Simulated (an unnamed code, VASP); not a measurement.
# Ge3Te2O in VASP and in the unnamed code

```xyz
6
Lattice="3.8118 0.0000 0.0000 0.0000 3.8118 0.0000 0.0000 0.0000 9.0416" Properties=species:S:1:pos:R:3 pbc="T T T"
Ge    1.9059    0.0000    3.5148
Ge    0.0000    1.9059    5.5268
Ge    0.0000    0.0000    0.0000
Te    1.9059    0.0000    6.5482
Te    0.0000    1.9059    2.4934
O     1.9059    1.9059    0.0000
```

Change from the starting cell: species swapped into the Zr2Sb3Pd type (P-4m2, No. 115).

Alike in both runs: functional PBE; k mesh 4 × 4 × 2; occupations gaussian, width 0.1 eV; no spin polarisation.

The unnamed code relaxed the structure, and its values are those at the end. VASP's run is a single point on that final structure, the one shown.

|  | VASP | unnamed code |
| --- | --- | --- |
| version | VASP 6.6.1 | unnamed code |
| potentials or method | VASP PAW PBE potentials, release 64 (Ge_d, Te, O) | scalar-relativistic, plane waves, PAW |
| plane-wave cutoff (eV) | 520 | 420 |
| valence electrons in the cell | 60 | 80 |

|  | VASP | unnamed code | unnamed code less VASP |
| --- | --- | --- | --- |
| gap on the k mesh at the Fermi level (eV) | none | none | - |
| pressure (GPa) | 0.0 | 0.0 | +0.02 |
| rms of the force components (eV/Å) | 0.008 | 0.006 | -0.0023 |

A gap of «none» marks a metal or a gap that the smearing closes. The functional is the same, so the differences come from potentials, cutoffs and numerics. VASP's potentials hold 60 valence electrons a cell and the unnamed code's 80, so a difference there can come from the potentials and not from the codes.

The k mesh is coarse, so the values compare programs but aren't converged. Spin-orbit coupling is off throughout.

How long it took:

|  | VASP | unnamed code |
| --- | --- | --- |
| wall time | not given | 31 s |
| run on | 1 core | 1 thread |
| processor | Intel Xeon Platinum 8488C (Sapphire Rapids) | Arm Neoverse V2 |
| launch command | `mpirun -np 1 vasp_std > vasp.out` | `dft run input.yaml --threads 1 --pin off --max-ram 2560MiB --backend cpu --events-out ev --progress --plain --runs-dir out` |

Each time is that of a single run on a shared host, so it is rough. The unnamed code's time covers its whole relaxation, of 5 steps. The unnamed code was a development build. These times show the scale of the cost.
